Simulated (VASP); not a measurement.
# BeS (Fm-3m) in VASP: settings compared

Aim: see how the results for BeS move with the level of theory and the settings. Levels: PBEsol, LDA. Tasks: single point.

Everything below comes from runs of VASP 6.6.1. Logs are shortened: lines on timing, memory, paths and dates and some standing lists are left out, and cuts for length are marked.

### 1 The cell of the first run

The structure is cubic, space group Fm-3m (No. 225). The conventional cell has a = 4.635 Å, b = 4.635 Å, c = 4.635 Å, α = 90.00°, β = 90.00°, γ = 90.00°. Within 3.1 Å of Be (site symmetry m-3m) lie 6 S at 2.32 Å. S (site symmetry m-3m) has 6 Be at 2.32 Å within 3.1 Å.

### 2 Single point, PBEsol

INCAR

```
PREC = Accurate
ENCUT = 600
EDIFF = 1E-6
ISMEAR = 0
SIGMA = 0.01
LREAL = False
LASPH = True
NELM = 120
ALGO = Normal
ISIF = 2
LWAVE = False
LCHARG = False
GGA = PS
NBANDS = 11
GGA_COMPAT = False
```

KPOINTS

```
Automatic mesh
0
Gamma
  6 6 6
```

POSCAR

```
BeS
1.0
    0.0000000000      2.3172971951      2.3172971951
    2.3172971951      0.0000000000      2.3172971951
    2.3172971951      2.3172971951      0.0000000000
Be S
1 1
Direct
    0.0000000000      0.0000000000      0.0000000000
    0.5000000000      0.5000000000      0.5000000000
```

Potentials or basis: VASP PAW PBE potentials, release 64 (Be, S).

Launch:

```
cat potpaw_PBE.64/Be/POTCAR potpaw_PBE.64/S/POTCAR > POTCAR
mpirun -np 1 vasp_std > vasp.out
```

OUTCAR:

```text
PREC = Accurate
   ENCUT = 600
   EDIFF = 1E-6
   ISMEAR = 0
   LREAL = False
   LASPH = True
   NELM = 120
   ISIF = 2
   GGA = PS

 ion  position               nearest neighbor table
   1  0.000  0.000  0.000-   2 2.32   2 2.32   2 2.32   2 2.32   2 2.32   2 2.32
   2  0.500  0.500  0.500-   1 2.32   1 2.32   1 2.32   1 2.32   1 2.32   1 2.32

  LATTYP: Found a face centered cubic cell.
 ALAT       =     4.6345943902

  Lattice vectors:

 A1 = (   0.0000000000,   2.3172971951,   2.3172971951)
 A2 = (   2.3172971951,   0.0000000000,   2.3172971951)
 A3 = (   2.3172971951,   2.3172971951,   0.0000000000)

Analysis of symmetry for initial positions (statically):
=====================================================================
 Subroutine PRICEL returns:
 Original cell was already a primitive cell.

 Routine SETGRP: Setting up the symmetry group for a
 face centered cubic supercell.

 Subroutine GETGRP returns: Found 48 space group operations
 (whereof 48 operations were pure point group operations)
 out of a pool of 48 trial point group operations.

The static configuration has the point symmetry O_h .

Analysis of symmetry for dynamics (positions and initial velocities):
=====================================================================
 Subroutine PRICEL returns:
 Original cell was already a primitive cell.

 Routine SETGRP: Setting up the symmetry group for a
 face centered cubic supercell.

 Subroutine GETGRP returns: Found 48 space group operations
 (whereof 48 operations were pure point group operations)
 out of a pool of 48 trial point group operations.

The dynamic configuration has the point symmetry O_h .

 Subroutine INISYM returns: Found 48 space group operations
 (whereof 48 operations are pure point group operations),
 and found     1 'primitive' translations

----------------------------------------------------------------------------------------

                                     Primitive cell

  volume of cell :      24.8872

  direct lattice vectors                    reciprocal lattice vectors
     0.000000000  2.317297195  2.317297195    -0.215768612  0.215768612  0.215768612
     2.317297195  0.000000000  2.317297195     0.215768612 -0.215768612  0.215768612
     2.317297195  2.317297195  0.000000000     0.215768612  0.215768612 -0.215768612

  length of vectors
     3.277153121  3.277153121  3.277153121     0.373722199  0.373722199  0.373722199

  position of ions in fractional coordinates (direct lattice)
     0.000000000  0.000000000  0.000000000
     0.500000000  0.500000000  0.500000000

  ion indices of the primitive-cell ions
   primitive index   ion index
                 1           1
[... 76 lines left out ...]
   NUPDOWN=      -1.0000    fix difference up-down
   EMIN   =  10.00;   EMAX   =-10.00  energy-range for DOS
   EFERMI =   0.00;   METHOD = LEGACY
   ISMEAR =     0;   SIGMA  =   0.01  broadening in eV -4-tet -1-fermi 0-gaus
   EFERMI_NEDOS =   21; number of points for ismear=-14 and -15
   IALGO  =     38    algorithm
   IMIX   =      4    mixing-type and parameters
     AMIX     =   0.40;   BMIX     =  1.00
     AMIX_MAG =   1.60;   BMIX_MAG =  1.00
  volume/ion in A,a.u.               =      12.44        83.97
  Fermi-wavevector in a.u.,A,eV,Ry     =   1.121450  2.119232 17.111356  1.257649
  Thomas-Fermi vector in A             =   2.258103
   LORBIT       =      0    0 simple, 1 ext, 2 COOP (PROOUT), +10 PAW based schemes
   GGA     = PS    functional components
   LHFCALC =     F    Hartree Fock is set to
   AEXX    =    0.0000 exact exchange contribution
   IVDW    =     0    specifies the selected vdW correction
   LEPSILON=     F    determine dielectric tensor
   LRPA    =     F    only Hartree local field effects (RPA)
 non-spin polarized calculation
 Gauss-broadening in eV      SIGMA  =   0.01
  energy-cutoff  :      600.00
  volume of cell :       24.89
 maximum number of plane-waves:       869
 NGX is ok and might be reduce to    28
   NGX = 13   NGY = 13   NGZ = 13

 number of electron       7.9999999 magnetization

 Free energy of the ion-electron system (eV)
  ---------------------------------------------------
  ext. energy  EPLUGINS =         0.00000000
  ---------------------------------------------------
  free energy    TOTEN  =        -9.56280314 eV

  energy without entropy =       -9.56280314  energy(sigma->0) =       -9.56280314

 E-fermi :   6.6657     XC(G=0): -10.7176

 val. band max:        6.5699248459   @ k =  -0.1667   0.1667   0.0000
 cond. band min:       7.5290867053   @ k =   0.5000   0.5000   0.0000
 fundamental gap:      0.9591618594
 Fermi energy:         6.6657235980

 k-point     1 :       0.0000    0.0000    0.0000
  band No.  band energies     occupation
      1      -8.5358      2.00000
      2       6.2812      2.00000
      3       6.2812      2.00000
      4       6.2812      2.00000
      5      11.7992      0.00000
      6      15.3269      0.00000
      7      15.3269      0.00000
      8      15.3269      0.00000
      9      16.1235      0.00000
     10      16.1235      0.00000
     11      16.1235      0.00000
[... 197 lines left out ...]
 k-point    16 :      -0.3333    0.5000    0.1667
  band No.  band energies     occupation
      1      -5.1726      2.00000
      2       0.3563      2.00000
      3       2.0336      2.00000
      4       2.7631      2.00000
      5       9.6890      0.00000
      6      13.3795      0.00000
      7      14.2028      0.00000
      8      18.1103      0.00000
      9      18.9549      0.00000
     10      21.1578      0.00000
     11      24.7339      0.00000

------------------------ aborting loop because EDIFF is reached ----------------------------------------

  FORCE on cell =-STRESS in cart. coord.  units (eV):
  Direction    XX          YY          ZZ          XY          YZ          ZX
  --------------------------------------------------------------------------------------
  -------------------------------------------------------------------------------------
  Total       -0.4302237     -0.4302237     -0.4302237     -0.0000000     -0.0000000     -0.0000000
  in kB      -27.6968078    -27.6968078    -27.6968078     -0.0000000     -0.0000000     -0.0000000
  external PRESSURE =     -27.6968078 kB  Pullay stress =       0.0000000 kB

 VOLUME and BASIS-vectors are now :
 -----------------------------------------------------------------------------
  energy-cutoff  :      600.00
  volume of cell :       24.89
      direct lattice vectors                 reciprocal lattice vectors
     0.000000000  2.317297195  2.317297195    -0.215768612  0.215768612  0.215768612
     2.317297195  0.000000000  2.317297195     0.215768612 -0.215768612  0.215768612
     2.317297195  2.317297195  0.000000000     0.215768612  0.215768612 -0.215768612

 POSITION                                       TOTAL-FORCE (eV/Angst)
 -----------------------------------------------------------------------------------
      0.00000      0.00000      0.00000         0.000000      0.000000      0.000000
      2.31730      2.31730      2.31730        -0.000000     -0.000000     -0.000000
 -----------------------------------------------------------------------------------
    total drift:                                0.000000      0.000000      0.000000

  FREE ENERGIE OF THE ION-ELECTRON SYSTEM (eV)
  ---------------------------------------------------
  free  energy   TOTEN  =        -9.5628031390 eV

  energy  without entropy=       -9.5628031390  energy(sigma->0) =       -9.56280314
```

OSZICAR:

```text
N       E                     dE             d eps       ncg     rms          rms(c)
DAV:   1     0.220776818618E+02    0.22078E+02   -0.42404E+03   352   0.712E+02
DAV:   2    -0.827000352834E+01   -0.30348E+02   -0.28842E+02   449   0.123E+02
DAV:   3    -0.963855232738E+01   -0.13685E+01   -0.13644E+01   444   0.255E+01
DAV:   4    -0.964667702763E+01   -0.81247E-02   -0.81187E-02   465   0.234E+00
DAV:   5    -0.964672472170E+01   -0.47694E-04   -0.47690E-04   451   0.177E-01    0.607E+00
DAV:   6    -0.956920383171E+01    0.77521E-01   -0.17162E-01   408   0.169E+00    0.402E+00
DAV:   7    -0.956323397647E+01    0.59699E-02   -0.58125E-02   469   0.111E+00    0.140E+00
DAV:   8    -0.956280443946E+01    0.42954E-03   -0.52611E-03   391   0.332E-01    0.148E-01
DAV:   9    -0.956279788988E+01    0.65496E-05   -0.14949E-04   415   0.753E-02    0.175E-02
DAV:  10    -0.956280421309E+01   -0.63232E-05   -0.74876E-06   467   0.215E-02    0.187E-02
DAV:  11    -0.956280312833E+01    0.10848E-05   -0.21013E-06   245   0.597E-03    0.162E-03
DAV:  12    -0.956280313901E+01   -0.10685E-07   -0.79861E-08   209   0.222E-03
   1 F= -.95628031E+01 E0= -.95628031E+01  d E =-.435719E-43
```

stdout:

```text
POSCAR found type information on POSCAR BeS
 POSCAR found :  2 types and       2 ions
 scaLAPACK will be used
 -----------------------------------------------------------------------------
|                                                                             |
|                                                                             |
|     You enforced a specific xc type in the INCAR file but a different       |
|     I HOPE YOU KNOW WHAT YOU ARE DOING!                                     |
|                                                                             |
 -----------------------------------------------------------------------------

 LDA part: xc-table for (Slater+PW92), standard interpolation
 POSCAR, INCAR and KPOINTS ok, starting setup
 FFT: planning ... GRIDC
 FFT: planning ... GRID_SOFT
 FFT: planning ... GRID
 WAVECAR not read
 entering main loop
```

Run time: 12 s. Hardware: 1 thread of Intel Xeon 8259CL, shared host; peak memory 0.15 GiB.

What came out:

* Free energy: -9.5628 eV
* Pressure: -2.8 GPa
* Band gap on the k mesh: 0.96 eV, indirect (least direct gap 4.15 eV)

Caveat: the PAW data sets were made with another functional, which shifts forces and pressure a little. As with any semilocal functional, this PBEsol gap is likely too small.

### 3 Single point, LDA

INCAR

```
SYSTEM = BeS
ALGO = Normal
EDIFF = 1E-6
ENCUT = 600
GGA_COMPAT = .False.
ISIF = 2
ISMEAR = 0
LASPH = .True.
LCHARG = .True.
LELF = .True.
LREAL = .False.
LVHAR = .True.
LWAVE = .False.
NBANDS = 11
NELM = 120
PREC = Accurate
SIGMA = 0.01
```

KPOINTS

```
k-points
0
Gamma
  6 6 6
  0 0 0
```

POSCAR is that of step 2.

Potentials or basis: VASP PAW LDA potentials, release 64 (Be, S).

Launch:

```
cat potpaw_LDA.64/Be/POTCAR potpaw_LDA.64/S/POTCAR > POTCAR
mpirun -np 1 vasp_std > vasp.out
```

OUTCAR:

```text
SYSTEM = BeS
   EDIFF = 1E-6
   ENCUT = 600
   ISIF = 2
   ISMEAR = 0
   LASPH = .True.
   LREAL = .False.
   NELM = 120
   PREC = Accurate

 ion  position               nearest neighbor table
   1  0.000  0.000  0.000-   2 2.32   2 2.32   2 2.32   2 2.32   2 2.32   2 2.32
   2  0.500  0.500  0.500-   1 2.32   1 2.32   1 2.32   1 2.32   1 2.32   1 2.32

  LATTYP: Found a face centered cubic cell.
 ALAT       =     4.6345943902

  Lattice vectors:

 A1 = (   0.0000000000,   2.3172971951,   2.3172971951)
 A2 = (   2.3172971951,   0.0000000000,   2.3172971951)
 A3 = (   2.3172971951,   2.3172971951,   0.0000000000)

Analysis of symmetry for initial positions (statically):
=====================================================================
 Subroutine PRICEL returns:
 Original cell was already a primitive cell.

 Routine SETGRP: Setting up the symmetry group for a
 face centered cubic supercell.

 Subroutine GETGRP returns: Found 48 space group operations
 (whereof 48 operations were pure point group operations)
 out of a pool of 48 trial point group operations.

The static configuration has the point symmetry O_h .

Analysis of symmetry for dynamics (positions and initial velocities):
=====================================================================
 Subroutine PRICEL returns:
 Original cell was already a primitive cell.

 Routine SETGRP: Setting up the symmetry group for a
 face centered cubic supercell.

 Subroutine GETGRP returns: Found 48 space group operations
 (whereof 48 operations were pure point group operations)
 out of a pool of 48 trial point group operations.

The dynamic configuration has the point symmetry O_h .

 Subroutine INISYM returns: Found 48 space group operations
 (whereof 48 operations are pure point group operations),
 and found     1 'primitive' translations

[... 111 lines left out ...]
   LHFCALC =     F    Hartree Fock is set to
   AEXX    =    0.0000 exact exchange contribution
   IVDW    =     0    specifies the selected vdW correction
   LEPSILON=     F    determine dielectric tensor
   LRPA    =     F    only Hartree local field effects (RPA)
 non-spin polarized calculation
 Gauss-broadening in eV      SIGMA  =   0.01
  energy-cutoff  :      600.00
  volume of cell :       24.89
 maximum number of plane-waves:       869
 NGX is ok and might be reduce to    28
   NGX = 13   NGY = 13   NGZ = 13

 number of electron       7.9999999 magnetization

 Free energy of the ion-electron system (eV)
  ---------------------------------------------------
  ext. energy  EPLUGINS =         0.00000000
  ---------------------------------------------------
  free energy    TOTEN  =       -10.08929032 eV

  energy without entropy =      -10.08929032  energy(sigma->0) =      -10.08929032

 E-fermi :   6.5894     XC(G=0): -10.7564

 val. band max:        6.4626222738   @ k =  -0.1667   0.1667   0.0000
 cond. band min:       7.4264574208   @ k =   0.5000   0.5000   0.0000
 fundamental gap:      0.9638351471
 Fermi energy:         6.5893857709

 k-point     1 :       0.0000    0.0000    0.0000
  band No.  band energies     occupation
      1      -8.5774      2.00000
      2       6.1564      2.00000
      3       6.1564      2.00000
      4       6.1564      2.00000
      5      11.6702      0.00000
      6      15.2531      0.00000
      7      15.2531      0.00000
      8      15.2531      0.00000
      9      15.8475      0.00000
     10      15.8475      0.00000
     11      15.8475      0.00000
[... 197 lines left out ...]
 k-point    16 :      -0.3333    0.5000    0.1667
  band No.  band energies     occupation
      1      -5.2245      2.00000
      2       0.2660      2.00000
      3       1.9355      2.00000
      4       2.6761      2.00000
      5       9.5507      0.00000
      6      13.3013      0.00000
      7      13.9956      0.00000
      8      17.9492      0.00000
      9      18.6450      0.00000
     10      20.8856      0.00000
     11      24.6164      0.00000

------------------------ aborting loop because EDIFF is reached ----------------------------------------

  FORCE on cell =-STRESS in cart. coord.  units (eV):
  Direction    XX          YY          ZZ          XY          YZ          ZX
  --------------------------------------------------------------------------------------
  -------------------------------------------------------------------------------------
  Total       -0.8154321     -0.8154321     -0.8154321     -0.0000000      0.0000000      0.0000000
  in kB      -52.4956317    -52.4956317    -52.4956317     -0.0000000      0.0000000      0.0000000
  external PRESSURE =     -52.4956317 kB  Pullay stress =       0.0000000 kB

 VOLUME and BASIS-vectors are now :
 -----------------------------------------------------------------------------
  energy-cutoff  :      600.00
  volume of cell :       24.89
      direct lattice vectors                 reciprocal lattice vectors
     0.000000000  2.317297195  2.317297195    -0.215768612  0.215768612  0.215768612
     2.317297195  0.000000000  2.317297195     0.215768612 -0.215768612  0.215768612
     2.317297195  2.317297195  0.000000000     0.215768612  0.215768612 -0.215768612

 POSITION                                       TOTAL-FORCE (eV/Angst)
 -----------------------------------------------------------------------------------
      0.00000      0.00000      0.00000        -0.000000      0.000000      0.000000
      2.31730      2.31730      2.31730         0.000000     -0.000000     -0.000000
 -----------------------------------------------------------------------------------
    total drift:                                0.000000      0.000000      0.000000

  FREE ENERGIE OF THE ION-ELECTRON SYSTEM (eV)
  ---------------------------------------------------
  free  energy   TOTEN  =       -10.0892903179 eV

  energy  without entropy=      -10.0892903179  energy(sigma->0) =      -10.08929032
```

OSZICAR:

```text
N       E                     dE             d eps       ncg     rms          rms(c)
DAV:   1     0.204419458128E+02    0.20442E+02   -0.42873E+03   352   0.721E+02
DAV:   2    -0.890778418205E+01   -0.29350E+02   -0.27834E+02   443   0.116E+02
DAV:   3    -0.101784778234E+02   -0.12707E+01   -0.12671E+01   430   0.242E+01
DAV:   4    -0.101847054711E+02   -0.62276E-02   -0.62255E-02   435   0.197E+00
DAV:   5    -0.101847361423E+02   -0.30671E-04   -0.30670E-04   436   0.141E-01    0.625E+00
DAV:   6    -0.100981918825E+02    0.86544E-01   -0.20022E-01   402   0.177E+00    0.419E+00
DAV:   7    -0.100901452458E+02    0.80466E-02   -0.56052E-02   426   0.107E+00    0.150E+00
DAV:   8    -0.100892988589E+02    0.84639E-03   -0.52452E-03   399   0.326E-01    0.129E-01
DAV:   9    -0.100892884786E+02    0.10380E-04   -0.15758E-04   419   0.747E-02    0.244E-02
DAV:  10    -0.100892912062E+02   -0.27276E-05   -0.61568E-06   420   0.165E-02    0.377E-02
DAV:  11    -0.100892903179E+02    0.88828E-06   -0.36327E-06   356   0.775E-03
   1 F= -.10089290E+02 E0= -.10089290E+02  d E =-.512202E-73
```

Run time: 11 s. Hardware: 1 thread of Intel Xeon 8259CL, shared host; peak memory 0.13 GiB.

What came out:

```yaml
Free_energy: -10.0893 eV
Pressure: -5.2 GPa
Band_gap_on_the_k_mesh: 0.96 eV, indirect (least direct gap 4.16 eV)
```

A k mesh can miss the band edges. Expect the measured gap to be larger: semilocal functionals such as LDA lack the derivative discontinuity.
